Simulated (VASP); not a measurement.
Write the native input for VASP 6.6.1 that does the following.

```
Task                   : single point
Functional             : PBE
Potentials or basis    : VASP PAW PBE potentials, release 64 (Hf_pv, Ge_d, O)
Cutoff                 : 520 eV
k mesh                 : 1 × 1 × 1
Occupations            : fermi-dirac, width 0.01 eV
Spin                   : no spin polarisation
Dipole correction      : no
Further INCAR settings : ALGO = Normal; EDIFF = 1e-06; NBANDS = 104
```

The structure of Hf7GeO15 (a cell with a defect) (vacancy hop of O beside Ge) lies in POSCAR:

```
Hf7GeO15
1.0
   -0.8929106200      5.2124939800      5.2775973300
    4.2687115500      0.0000000000      5.2725637200
    5.1616221700      5.2124939800     -0.0050336100
Hf Ge O
7 1 15
Direct
    0.4451743231      0.2622597166      0.0146784862
    0.9660288233      0.7630783462      0.5060666898
    0.0146616087      0.7784202381      0.9532667993
    0.5157972782      0.3028386082      0.4174333440
    0.0766897172      0.2144251753      0.4890816796
    0.5659761389      0.7302840852      0.9771381612
    0.9909329729      0.2272488065      0.0534455954
    0.4839309314      0.6921388564      0.5709251550
    0.1059923616      0.8645126212      0.6214003250
    0.6595634192      0.3314020036      0.0892641123
    0.1025867578      0.4133160278      0.1499305603
    0.7421023206      0.6282836438      0.6253507695
    0.3501362864      0.6530399670      0.9200489696
    0.8524100974      0.1720497459      0.3998129315
    0.3943541243      0.1219658214      0.3510082713
    0.9015869364      0.5882503392      0.8846940715
    0.3038993572      0.0301592648      0.0445171603
    0.0487468155      0.1399132022      0.7965132494
    0.5234109507      0.6254040114      0.2862233656
    0.1892217673      0.4733587969      0.4640234955
    0.6982071419      0.9745237549      0.9432082789
    0.4675815612      0.3687630702      0.6901575217
    0.9468095195      0.8819872251      0.2062607811
```

These files were run (other wordings do the same):

INCAR

```
SYSTEM = Hf7GeO15
PREC = Accurate ; ENCUT = 520
EDIFF = 1E-6 ; ISMEAR = -1
SIGMA = 0.01 ; LREAL = .FALSE.
LASPH = .TRUE. ; NELM = 120
ALGO = Normal ; ISIF = 2
LWAVE = .FALSE. ; LCHARG = .FALSE.
GGA = PE ; NBANDS = 104
GGA_COMPAT = .FALSE.
```

KPOINTS

```
Automatic mesh
0
G
  1 1 1
  0 0 0
```

Potentials or basis: VASP PAW PBE potentials, release 64 (Hf_pv, Ge_d, O).

Launch:

```bash
$ cat potpaw_PBE.64/Hf_pv/POTCAR potpaw_PBE.64/Ge_d/POTCAR potpaw_PBE.64/O/POTCAR > POTCAR
$ mpirun -np 1 vasp_gam > vasp.out
```

Results of the run:

- Pressure: 1.6 GPa
- Largest force: 0.213 eV/Å
- Band gap on the k mesh: 2.02 eV

Caveat: the k points lie up to 1.11 Å⁻¹ apart; spin-orbit coupling is left out, which moves the levels of the heavy elements.

It took 48 s on 1 thread of Intel(R) Xeon(R) 6975P-C (Granite Rapids) (shared host), peak memory 0.37 GiB.
